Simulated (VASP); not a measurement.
# Al15CuN15 (a cell with a defect) in VASP: a series of runs, part 2 of 3

VASP 6.6.1. Earlier steps stand in the parts before.

### 3 Single point, PBE, collinear spin

The input, INCAR:

```
SYSTEM = Al15CuN15
PREC = Accurate
ENCUT = 520
EDIFF = 1E-6
ISMEAR = -1
SIGMA = 0.01
LREAL = Auto
LASPH = .True.
NELM = 200
ALGO = Normal
ISIF = 2
LWAVE = .False.
LCHARG = .False.
ISPIN = 2
MAGMOM = 0.01 0 0 0 0.01 0 0 0 0.01 0 0 0 0 0 0 0.58 0.05 0.01 0.23 0.24 0.01 0.02 0.01 0.24 0.01 0.02 0.01 0.01 0.03 0.01 0
LORBIT = 11
NUPDOWN = 2.0
LMAXMIX = 4
GGA = PE
NELECT = 130.0
NBANDS = 90
GGA_COMPAT = .False.
```

The input, KPOINTS:

```
Automatic mesh
0
Gamma
  1 1 1
  0 0 0
```

The input, POSCAR:

```
Al15CuN15
1.0
    6.2604124029      0.0000000578      0.0000000000
   -3.1302062515      5.4216761502      0.0000000000
    0.0000000000      0.0000000000     10.0361163407
Al Cu N
15 1 15
Direct
    0.3322849243      0.1658189861      0.2314863517
    0.3311812807      0.1662390928      0.7509937414
    0.1633456489      0.3338937003      0.9989327352
    0.3375763806      0.6673098420      0.2515591259
    0.1564448845      0.8108849193      0.5054013975
    0.3341946515      0.6671060341      0.7511477208
    0.1637646660      0.8303103456      0.9995332654
    0.8305759305      0.1603971116      0.2515331056
    0.6879121574      0.3412796873      0.5056088704
    0.8301447140      0.1631185366      0.7513555910
    0.6666907161      0.3333853650      0.9997858602
    0.8317235516      0.6657450258      0.2509179196
    0.6667002912      0.8302043192      0.5046249700
    0.8307588709      0.6671033436      0.7529214860
    0.6651815619      0.8321723115      1.0003930183
    0.1588238755      0.3381300667      0.4979514023
    0.1659721775      0.3325157039      0.1918019434
    0.3299494036      0.1667976530      0.9427246811
    0.1652345650      0.3316762684      0.6953458824
    0.3454480163      0.6842142710      0.4395513173
    0.1662123642      0.8292582414      0.1928032330
    0.3304453753      0.6675836764      0.9410422502
    0.1666812723      0.8332232787      0.6905594960
    0.8127271676      0.1509520164      0.4394654668
    0.6687513520      0.3315424355      0.1927323827
    0.8295292558      0.1668511820      0.9411323048
    0.6646993816      0.3313811164      0.6906175814
    0.8324392089      0.6645677305      0.4412010097
    0.6682235494      0.8295061814      0.1895589003
    0.8307371027      0.6662952105      0.9414310217
    0.6665539147      0.8307814763      0.6927155675
```

Potentials or basis: VASP PAW PBE potentials, release 64 (Al, Cu, N).

Launch:

```sh
cat potpaw_PBE.64/Al/POTCAR potpaw_PBE.64/Cu/POTCAR potpaw_PBE.64/N/POTCAR > POTCAR
mpirun -np 1 vasp_gam > vasp.out
```

OUTCAR:

```text
SYSTEM = Al15CuN15
   PREC = Accurate
   ENCUT = 520
   EDIFF = 1E-6
   ISMEAR = -1
   LREAL = Auto
   LASPH = .True.
   NELM = 200
   ISIF = 2
   ISPIN = 2
   LORBIT = 11
   NUPDOWN = 2.0
   GGA = PE
   NELECT = 130.0

 ion  position               nearest neighbor table
   1  0.332  0.166  0.231-  17 1.85  25 1.87  21 1.87  11 2.95   7 2.95   3 2.96   4 3.13   8 3.13
                            12 3.13  12 3.14   8 3.14   4 3.14   5 3.36   9 3.36
   2  0.331  0.166  0.751-  19 1.88  23 1.90  27 1.91  18 1.92   3 3.08   7 3.09  11 3.09   6 3.13
                            10 3.13   5 3.13  14 3.13   9 3.13  14 3.13  10 3.13   6 3.13
   3  0.163  0.334  0.999-  18 1.90  22 1.90  26 1.90  17 1.94   1 2.96  10 3.07   6 3.07   2 3.08
                             7 3.11  11 3.11   8 3.11   4 3.11  15 3.13  15 3.13  11 3.15   7 3.15
   4  0.338  0.667  0.252-  20 1.89  29 1.90  21 1.90  17 1.91  16 3.05  15 3.08   8 3.09  12 3.10
                             5 3.10  13 3.10   3 3.11   7 3.12   1 3.13   1 3.14  12 3.16   8 3.17
   5  0.156  0.811  0.505-  20 1.84  23 1.86  28 1.87   9 2.94  16 2.97   6 3.02  14 3.05   4 3.10
                            12 3.10  13 3.13   2 3.13  13 3.14   9 3.32   1 3.36
   6  0.334  0.667  0.751-  31 1.90  19 1.90  22 1.91  23 1.91   5 3.02  13 3.06   3 3.07  15 3.08
                             7 3.08  10 3.11  14 3.11   2 3.13   2 3.13  14 3.15  10 3.16
   7  0.164  0.830  1.000-  22 1.88  30 1.90  18 1.91  21 1.94   1 2.95  14 3.06   6 3.08   2 3.09
                            12 3.10   3 3.11  11 3.11   4 3.12  15 3.13  15 3.13  11 3.15   3 3.15
   8  0.831  0.160  0.252-  24 1.89  29 1.90  25 1.90  17 1.91  16 3.05  15 3.09   4 3.09   9 3.10
                            12 3.10  13 3.11   3 3.11  11 3.12   1 3.13   1 3.14  12 3.16   4 3.17
   9  0.688  0.341  0.506-  24 1.84  27 1.86  28 1.87   5 2.94  16 2.96  10 3.02  14 3.05   8 3.10
                            12 3.11  13 3.13   2 3.13  13 3.14   5 3.32   1 3.36
  10  0.830  0.163  0.751-  31 1.90  19 1.90  26 1.90  27 1.91   9 3.02  13 3.06   3 3.07  15 3.08
                            11 3.08   6 3.11  14 3.11   2 3.13   2 3.13  14 3.15   6 3.16
  11  0.667  0.333  1.000-  26 1.88  30 1.90  18 1.91  25 1.94   1 2.95  14 3.07  10 3.08   2 3.09
                            12 3.10   3 3.11   7 3.11   8 3.12  15 3.13  15 3.13   7 3.15   3 3.15
  12  0.832  0.666  0.251-  29 1.88  25 1.90  21 1.91  28 1.91  15 3.10  11 3.10   4 3.10   7 3.10
                             8 3.10   5 3.10   9 3.11  13 3.11   1 3.13   1 3.14   8 3.16   4 3.16
  13  0.667  0.830  0.505-  24 1.86  20 1.86  31 1.89  28 1.91  14 3.06   6 3.06  10 3.06   4 3.10
                             8 3.11  12 3.11   5 3.13   9 3.13   9 3.14   5 3.14
  14  0.831  0.667  0.753-  31 1.88  30 1.89  27 1.92  23 1.93   9 3.05   5 3.05  13 3.06  15 3.06
                             7 3.06  11 3.07  10 3.11   6 3.11   2 3.13   2 3.13   6 3.15  10 3.15
  15  0.665  0.832  0.000-  30 1.89  29 1.90  26 1.91  22 1.91  14 3.06  10 3.08   6 3.08   4 3.08
                             8 3.09  12 3.10   7 3.13  11 3.13   3 3.13   3 3.13  11 3.13   7 3.13
  16  0.159  0.338  0.498-  20 1.97  24 1.97  19 1.98   9 2.96   5 2.97   8 3.05   4 3.05
  17  0.166  0.333  0.192-   1 1.85   4 1.91   8 1.91   3 1.94
  18  0.330  0.167  0.943-   3 1.90   7 1.91  11 1.91   2 1.92
  19  0.165  0.332  0.695-   2 1.88  10 1.90   6 1.90  16 1.98
  20  0.345  0.684  0.440-   5 1.84  13 1.86   4 1.89  16 1.97
  21  0.166  0.829  0.193-   1 1.87   4 1.90  12 1.91   7 1.94
  22  0.330  0.668  0.941-   7 1.88   3 1.90   6 1.91  15 1.91
  23  0.167  0.833  0.691-   5 1.86   2 1.90   6 1.91  14 1.93
  24  0.813  0.151  0.439-   9 1.84  13 1.86   8 1.89  16 1.97
  25  0.669  0.332  0.193-   1 1.87   8 1.90  12 1.90  11 1.94
  26  0.830  0.167  0.941-  11 1.88   3 1.90  10 1.90  15 1.91
  27  0.665  0.331  0.691-   9 1.86   2 1.91  10 1.91  14 1.92
  28  0.832  0.665  0.441-   9 1.87   5 1.87  13 1.91  12 1.91
  29  0.668  0.830  0.190-  12 1.88   4 1.90  15 1.90   8 1.90
  30  0.831  0.666  0.941-  15 1.89  14 1.89   7 1.90  11 1.90
  31  0.667  0.831  0.693-  14 1.88  13 1.89   6 1.90  10 1.90

  LATTYP: Found a hexagonal cell.
 ALAT       =     6.2604124029
 C/A-ratio  =     1.6031078617

  Lattice vectors:

 A1 = (   6.2604124029,   0.0000000578,   0.0000000000)
 A2 = (  -3.1302062515,   5.4216761502,   0.0000000000)
 A3 = (   0.0000000000,   0.0000000000,  10.0361163407)

Analysis of symmetry for initial positions (statically):
=====================================================================
 Subroutine PRICEL returns:
 Original cell was already a primitive cell.

[... 203 lines left out ...]
 maximum number of plane-waves:      4582
 NGX is ok and might be reduce to    48

 number of electron     129.9999997 magnetization       1.9999733

 Free energy of the ion-electron system (eV)
  ---------------------------------------------------
  ext. energy  EPLUGINS =         0.00000000
  ---------------------------------------------------
  free energy    TOTEN  =      -221.18952002 eV

  energy without entropy =     -221.18952002  energy(sigma->0) =     -221.18952002

 E-fermi :   6.2746     XC(G=0): -10.6770

 val. band max:        6.1244880643   @ k =   0.0000   0.0000   0.0000
 cond. band min:       6.4632869662   @ k =   0.0000   0.0000   0.0000
 fundamental gap:      0.3387989019
 Fermi energy:         6.3633745146

 spin component 1

 k-point     1 :       0.0000    0.0000    0.0000
  band No.  band energies     occupation
      1      -9.2509      1.00000
      2      -8.4753      1.00000
      3      -8.3569      1.00000
      4      -7.7650      1.00000
      5      -7.6141      1.00000
      6      -7.2739      1.00000
[... 69 lines left out ...]
     76      11.5372      0.00000
     77      11.6519      0.00000
 Fermi energy:         6.2746324573

 spin component 2

 k-point     1 :       0.0000    0.0000    0.0000
  band No.  band energies     occupation
      1      -9.1492      1.00000
      2      -8.3406      1.00000
      3      -8.3051      1.00000
      4      -7.4723      1.00000
      5      -7.4488      1.00000
      6      -7.1880      1.00000
[... 69 lines left out ...]
     76      11.5926      0.00000
     77      11.6943      0.00000
 [bands above 77 left out]

------------------------ aborting loop because EDIFF is reached ----------------------------------------

  FORCE on cell =-STRESS in cart. coord.  units (eV):
  Direction    XX          YY          ZZ          XY          YZ          ZX
  --------------------------------------------------------------------------------------
  -------------------------------------------------------------------------------------
  Total        1.9117810     -0.8655313    -18.4861471     -2.5406041     -0.7670814      1.2690876
  in kB        8.9917975     -4.0709066    -86.9470359    -11.9493798     -3.6078614      5.9689782
  external PRESSURE =     -27.3420483 kB  Pullay stress =       0.0000000 kB

 VOLUME and BASIS-vectors are now :
 -----------------------------------------------------------------------------
  energy-cutoff  :      520.00
  volume of cell :      340.65
      direct lattice vectors                 reciprocal lattice vectors
     6.260412403  0.000000058  0.000000000     0.159733885  0.092222403  0.000000000
    -3.130206252  5.421676150  0.000000000    -0.000000002  0.184444804  0.000000000
     0.000000000  0.000000000 10.036116341     0.000000000  0.000000000  0.099640136

 POSITION                                       TOTAL-FORCE (eV/Angst)
 -----------------------------------------------------------------------------------
      1.56119      0.89902      2.32322         0.324887     -0.215559     -0.011000
      1.55297      0.90129      7.53706         0.172012     -0.082847     -0.556506
     -0.02255      1.81026     10.02541        -0.079934      0.051048     -0.484871
      0.02455      3.61794      2.52468        -0.186761      0.048555     -0.934067
     -1.55883      4.39636      5.07227        -0.270182      0.935779     -0.068034
      0.00402      3.61683      7.53861        -0.137493     -0.002536     -0.235927
[... 23 lines left out ...]
      3.11512      3.61244      9.44831         0.232605     -0.125066      0.407732
      1.57239      4.50423      6.95217        -0.163262      0.094597      0.313616
 -----------------------------------------------------------------------------------
    total drift:                               -0.007197      0.005231      0.015189

  FREE ENERGIE OF THE ION-ELECTRON SYSTEM (eV)
  ---------------------------------------------------
  free  energy   TOTEN  =      -221.1895200228 eV

  energy  without entropy=     -221.1895200202  energy(sigma->0) =     -221.18952002

 total charge

# of ion       s       p       d       tot
------------------------------------------
    1        0.343   0.419   0.000   0.762
    2        0.337   0.431   0.000   0.767
    3        0.337   0.432   0.000   0.769
    4        0.338   0.434   0.000   0.771
    5        0.375   0.421   0.000   0.796
    6        0.340   0.434   0.000   0.774
[... 23 lines left out ...]
   30        1.197   2.679   0.000   3.876
   31        1.194   2.688   0.000   3.882
--------------------------------------------------
tot         23.624  46.675   9.066  79.365

 magnetization (x)

# of ion       s       p       d       tot
------------------------------------------
    1        0.002   0.009   0.000   0.011
    2       -0.001  -0.000   0.000  -0.001
    3        0.001   0.002   0.000   0.004
    4       -0.001   0.000   0.000  -0.001
    5        0.006   0.008   0.000   0.014
    6        0.001   0.002   0.000   0.004
[... 23 lines left out ...]
   30        0.000   0.005   0.000   0.005
   31        0.000   0.004   0.000   0.004
--------------------------------------------------
tot          0.062   0.833   0.495   1.390
```

It took 3.3 min on 1 thread of Intel Xeon (Emerald Rapids), shared host; peak memory 0.56 GiB.

What came out:

| Quantity | Value |
| --- | --- |
| Free energy | -221.1895 eV |
| Largest force | 1.005 eV/Å |
| Net moment | 2.00 μB per cell |
| Site moments | Al +0.01, -0.00, +0.00 (each value once); Cu +0.57; N +0.04, +0.01, +0.20, +0.21, +0.02, +0.00 (each value once) μB |
| Valence electrons inside the program's atomic spheres | Al 0.76, 0.77, 0.80, 0.79, 0.78 (each value once); Cu 9.90; N 3.86, 3.80, 3.81, 3.87, 3.88 (each value once) |

Forces on the atoms (eV/Å):
```
Al   0.325 -0.216 -0.011
Al   0.172 -0.083 -0.557
Al  -0.080  0.051 -0.485
Al  -0.187  0.049 -0.934
Al  -0.270  0.936 -0.068
Al  -0.137 -0.003 -0.236
Al  -0.118  0.056 -0.281
Al  -0.094  0.109 -0.940
Al  -0.972 -0.246 -0.067
Al  -0.072  0.125 -0.247
Al  -0.100  0.078 -0.333
Al   0.349 -0.174 -0.671
Al   0.720 -0.435  0.245
Al   0.294 -0.179 -0.404
Al  -0.123  0.062 -0.541
Cu   0.617 -0.349  0.497
N   -0.070  0.003  0.439
N    0.159 -0.063  0.553
N    0.201 -0.107  0.636
N   -0.341 -0.019 -0.084
N   -0.141  0.193  0.031
N    0.200 -0.142  0.389
N   -0.050 -0.095  0.537
N   -0.142  0.352 -0.089
N   -0.256  0.017  0.044
N    0.229 -0.100  0.403
N    0.053  0.054  0.544
N    0.006  0.014  0.291
N   -0.241  0.144  0.616
N    0.233 -0.125  0.408
N   -0.163  0.095  0.314
```

Caveat: the k points lie up to 1.16 Å⁻¹ apart, too coarse for converged energies, forces and pressures; the cell carries a net charge on a neutralising background, which shifts energy and pressure; the cell is charged against a uniform background, so pressure and absolute levels hang on convention; the total moment is fixed, so each spin has its own Fermi level and the state may be an excited one.

(Continued in part 3 of 3.)
